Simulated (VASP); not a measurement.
A run of VASP 6.6.1 is set up as follows.

INCAR

```
  PREC = Accurate
  ENCUT = 500
  EDIFF = 1E-7
  ISMEAR = 0
  SIGMA = 0.02
  LREAL = F
  LASPH = T
  NELM = 120
  ALGO = Normal
  ISIF = 3
  LWAVE = F
  LCHARG = F
  GGA = CA
  IBRION = 2
  NSW = 100
  EDIFFG = -0.002
  GGA_COMPAT = F
  NELMIN = 4
```

File KPOINTS:

```
Automatic mesh
0
Gamma
  10 10 10
```

POSCAR

```
CdSe
1.0
    0.0000000000      3.0500000000      3.0500000000
    3.0500000000      0.0000000000      3.0500000000
    3.0500000000      3.0500000000      0.0000000000
Cd Se
1 1
Direct
    0.0000000000      0.0000000000      0.0000000000
    0.2500000000      0.2500000000      0.2500000000
```

Potentials or basis: VASP PAW LDA potentials, release 64 (Cd, Se).

The run is started by

```console
$ cat potpaw_LDA.64/Cd/POTCAR potpaw_LDA.64/Se/POTCAR > POTCAR
$ mpirun -np 1 vasp_std > vasp.out
```

Estimate the relaxed volume.

27.33 Å³/atom.

Estimate the relaxed cell.

a = 4.260 Å, b = 4.260 Å, c = 4.260 Å, α = 60.00°, β = 60.00°, γ = 60.00°.

Final structure:
```
Cd Se
1.0
     0.00000    3.01222    3.01222
     3.01222    0.00000    3.01222
     3.01222    3.01222    0.00000
Cd Se
1 1
Direct
  0.00000 0.00000 0.00000
  0.25000 0.25000 0.25000
```

Time and hardware: the LDA cell relaxation behind this (2 atoms in its input) took 39 s of wall time on one MPI rank of Intel Xeon 8481C. The host was shared, so the time is rough.
